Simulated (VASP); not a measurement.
# SnBi2Sb2: single point with PBE

The system is SnBi2Sb2.

```xyz
10
Lattice="0.0000 0.0000 6.5537 6.3956 -3.9927 3.2769 6.3956 3.9927 -3.2769" Properties=species:S:1:pos:R:3 pbc="T T T"
Sb    4.7633    2.4371    0.0000
Sb    8.0280   -2.4371    6.5537
Sb    4.7633   -2.4371    3.2769
Sb    8.0280    2.4371    3.2769
Sn    6.3956    0.0000    1.6384
Sn    6.3956    0.0000    4.9153
Bi    8.2052   -2.4083    3.2769
Bi    4.5860    2.4083    3.2769
Bi    8.2052    2.4083    0.0000
Bi    4.5860   -2.4083    6.5537
```

```yaml
Program: VASP 6.6.1
Task: single point
Functional: PBE
Potentials_or_basis: VASP PAW PBE potentials, release 64 (Sb, Sn_d, Bi_d)
Cutoff: 520 eV
k_mesh: 4 × 4 × 4
Occupations: fermi-dirac, width 0.1 eV
Spin: no spin polarisation
Dipole_correction: no
Further_INCAR_settings: ALGO = Normal; EDIFF = 1e-07; NBANDS = 65
```

* Pressure: -0.1 GPa
* Largest force: 0.004 eV/Å
* Band gap on the k mesh: zero (bands 54 and 55 overlap by 1.34 eV)

Forces in eV/Å, atoms in the order of the input:
```
Sb   0.003 -0.001  0.000
Sb  -0.003  0.001  0.000
Sb   0.003  0.001  0.000
Sb  -0.003 -0.001  0.000
Sn   0.000  0.000  0.000
Sn   0.000  0.000  0.000
Bi  -0.003  0.001  0.000
Bi   0.003 -0.001  0.000
Bi  -0.003 -0.001  0.000
Bi   0.003  0.001  0.000
```

Levels at points of the mesh, in eV from the Fermi level:
| k point | band 52 | band 53 | band 54 | band 55 | band 56 | band 57 |
| --- | --- | --- | --- | --- | --- | --- |
| (0.00, 0.00, 0.00) | -0.82 | 0.27 | 0.55 | 0.67 | 0.79 | 1.42 |
| (0.50, 0.00, 0.00) | -0.92 | -0.73 | -0.73 | -0.46 | -0.46 | 0.33 |
| (0.00, 0.50, 0.00) | -1.52 | -1.05 | -0.56 | 1.09 | 1.38 | 1.63 |
| (0.50, 0.50, 0.00) | -0.76 | -0.20 | -0.20 | 0.12 | 0.12 | 0.90 |
| (0.00, 0.50, 0.50) | -1.29 | -0.42 | 0.56 | 0.82 | 0.97 | 0.98 |

It took 11 min on 1 thread of Intel(R) Xeon(R) Platinum 8375C CPU @ 2.90GHz (Ice Lake) (shared host), peak memory 0.66 GiB.

Caveat: spin-orbit coupling is left out, which moves the levels of the heavy elements.
